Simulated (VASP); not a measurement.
Write the native input for VASP 6.6.1 that does the following.

| Quantity | Value |
| --- | --- |
| Task | electric field gradients |
| Functional | PBEsol |
| Potentials or basis | VASP PAW PBE potentials, release 64 (Sr_sv, Ti_sv, O) |
| Cutoff | 520 eV |
| k mesh | 7 × 7 × 7 |
| Occupations | fermi-dirac, width 0.05 eV |
| Spin | no spin polarisation |
| Dipole correction | no |
| Further INCAR settings | ALGO = Normal; EDIFF = 1e-08; NBANDS = 28 |

The structure of SrTiO3 lies in POSCAR:

```
SrTiO3
1.0
    3.9050000000      0.0585750000      0.0585750000
    0.0585750000      3.9050000000      0.0585750000
    0.0585750000      0.0585750000      3.9050000000
Sr Ti O
1 1 3
Direct
    0.0000000000      0.0000000000      0.0000000000
    0.5000000000      0.5000000000      0.5000000000
    0.0000000000      0.5000000000      0.5000000000
    0.5000000000      0.0000000000      0.5000000000
    0.5000000000      0.5000000000      0.0000000000
```

This cell differs from its parent crystal: equal xy, yz and zx shear strains of +3 %.

The input as run:

INCAR

```
SYSTEM = SrTiO3
PREC = Accurate
ENCUT = 520
EDIFF = 1E-8
ISMEAR = -1
SIGMA = 0.05
LREAL = .False.
LASPH = .True.
NELM = 80
ALGO = Normal
ISIF = 2
LWAVE = .False.
LCHARG = .False.
GGA = PS
LEFG = .True.
NBANDS = 28
```

KPOINTS

```
regular mesh
0
Gamma
  7 7 7
  0 0 0
```

Potentials or basis: VASP PAW PBE potentials, release 64 (Sr_sv, Ti_sv, O).

Launch:

```console
$ cat potpaw_PBE.64/Sr_sv/POTCAR potpaw_PBE.64/Ti_sv/POTCAR potpaw_PBE.64/O/POTCAR > POTCAR
$ mpirun -np 1 vasp_std > vasp.out
```

It gave:

```
Pressure                                : -1.1 GPa
Band gap on the k mesh                  : 1.77 eV (least direct gap 2.00 eV)
Largest electric field gradient by atom : Sr +19.3; Ti -11.7; O +11.6 V/Å²
```

Caveat: the cell differs from its parent crystal (equal xy, yz and zx shear strains of +3 %); without QUAD_EFG the Cq values of the log hold for a quadrupole moment of 1 mb, not for the nuclei; the PAW data sets were made with another functional, which shifts forces and pressure a little.

Wall time 87 s on 1 thread of Intel(R) Xeon(R) Platinum 8275CL CPU @ 3.00GHz (Skylake/Cascade Lake) (shared host), peak memory 0.22 GiB.
